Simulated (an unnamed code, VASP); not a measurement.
**One calculation of ZrO2, two programs**

Contents of INCAR:

```
SYSTEM = ZrO2
  PREC = Accurate
  ENCUT = 600
  EDIFF = 1E-6
  ISMEAR = 0
  SIGMA = 0.05
  LREAL = .FALSE.
  LASPH = .TRUE.
  NELM = 120
  ALGO = Normal
  ISIF = 2
  LWAVE = .FALSE.
  LCHARG = .FALSE.
  GGA = PE
  NBANDS = 19
  GGA_COMPAT = .FALSE.
```

Contents of KPOINTS:

```
Automatic mesh
0
G
  8 8 8
  0 0 0
```

POSCAR

```
ZrO2
1.0
    0.0000000000      2.5901986958      2.6746391732
    2.5901986958      0.0000000000      2.6746391732
    2.5901986958      2.5901986958      0.0000000000
Zr O
1 2
Direct
    0.0000000000      0.0000000000      0.0000000000
    0.2500000000      0.2500000000      0.2500000000
    0.7500000000      0.7500000000      0.7500000000
```

Input for the unnamed code:

```yaml
crystal:
  lattice:
    - [0.0, 2.5901986958, 2.6746391732]
    - [2.5901986958, 0.0, 2.6746391732]
    - [2.5901986958, 2.5901986958, 0.0]
  atoms:
    - { symbol: Zr, position: [0.0, 0.0, 0.0] }
    - { symbol: O, position: [0.25, 0.25, 0.25] }
    - { symbol: O, position: [0.75, 0.75, 0.75] }
basis:
  ecutwfc: 520.0
kpoints:
  mp_grid: { grid: [8, 8, 8] }
hamiltonian:
  xc: pbe
scf:
  occupations: { method: gaussian, width: 0.05 }
output:
  forces: true
  stress: true
  eigenvalues: true
```

Alike in both runs: task single point; functional PBE; k mesh 8 × 8 × 8; occupations gaussian, width 0.05 eV; no spin polarisation.

|  | VASP | unnamed code |
| --- | --- | --- |
| version | VASP 6.6.1 | unnamed code |
| potentials or method | VASP PAW PBE potentials, release 64 (Zr_sv, O), cutoff 600 eV | scalar-relativistic, plane waves, PAW |
| valence electrons in the cell | 24 | 24 |

```tsv
	VASP	unnamed code	unnamed code less VASP
gap on the k mesh at the Fermi level (eV)	2.85	2.85	+0.006
least direct gap on the mesh (eV)	3.33	3.34	+0.006
pressure (GPa)	-14.1	-14.1	0.00
traceless stress, the component that is largest in VASP (GPa)	-8.39	-8.39	-0.003
```

Time and hardware:

|  | unnamed code | VASP |
| --- | --- | --- |
| wall time | 2.5 s | not given |
| run on | 1 thread | 1 core |
| processor | Arm Neoverse V2 | Intel Xeon Platinum 8488C (Sapphire Rapids) |
| launch command | `dft run input.yaml --threads 1 --pin off --max-ram 2048MiB --backend cpu --events-out ev --progress --plain --runs-dir out` | `mpirun -np 1 vasp_std > vasp.out` |

Each run was timed once on a host shared with other jobs, which can slow it. A time includes anything else that the run computed. The unnamed code was a development build. These times show the scale of the cost.
